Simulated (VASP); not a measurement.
Wanted: the native input for a VASP 6.6.1 run.

```
Task                   : single point
Functional             : PBE
Potentials or basis    : VASP PAW PBE potentials, release 64 (Li_sv, Si, N)
Cutoff                 : 750 eV
k mesh                 : 5 × 5 × 2
Occupations            : gaussian, width 0.2 eV
Spin                   : no spin polarisation
Dipole correction      : no
Further INCAR settings : ALGO = Normal; EDIFF = 1e-06; NBANDS = 22
```

The structure of Li4SiN2 lies in POSCAR:

```
Li4SiN2
1.0
    3.7204895795      0.0000000000      0.0000000000
   -1.8602447898      3.2220384904      0.0000000000
    0.0000000000      0.0000000000      9.6249307076
Li Si N
4 1 2
Direct
    0.6666666667      0.3333333333      0.2598747228
    0.6666666667      0.3333333333      0.7401252772
    0.0000000000      0.0000000000      0.0000000000
    0.6666666667      0.3333333333      0.5000000000
    0.3333333333      0.6666666667      0.5000000000
    0.0000000000      0.0000000000      0.4143586995
    0.0000000000      0.0000000000      0.5856413005
```

The cell was generated, and may not be a known phase.

One way to write it, as run:

INCAR

```
SYSTEM = Li4SiN2
  PREC = Accurate
  ENCUT = 750
  EDIFF = 1E-6
  ISMEAR = 0
  SIGMA = 0.2
  LREAL = .FALSE.
  LASPH = .TRUE.
  NELM = 120
  ALGO = Normal
  ISIF = 2
  LWAVE = .FALSE.
  LCHARG = .FALSE.
  GGA = PE
  NBANDS = 22
  GGA_COMPAT = .FALSE.
```

KPOINTS

```
Automatic mesh
0
G
  5 5 2
  0 0 0
```

Potentials or basis: VASP PAW PBE potentials, release 64 (Li_sv, Si, N).

Run with:

```bash
$ cat potpaw_PBE.64/Li_sv/POTCAR potpaw_PBE.64/Si/POTCAR potpaw_PBE.64/N/POTCAR > POTCAR
$ mpirun -np 1 vasp_std > vasp.out
```

Results of the run:

* Pressure: -0.1 GPa
* Largest force: 0.021 eV/Å
* Band gap on the k mesh: zero (bands 13 and 14 overlap by 1.69 eV)

Caveat: the k points lie up to 0.39 Å⁻¹ apart, too coarse for converged energies and pressures of a metal.

Wall time 94 s on 1 thread of Intel Xeon 8481C (shared host), peak memory 0.33 GiB.
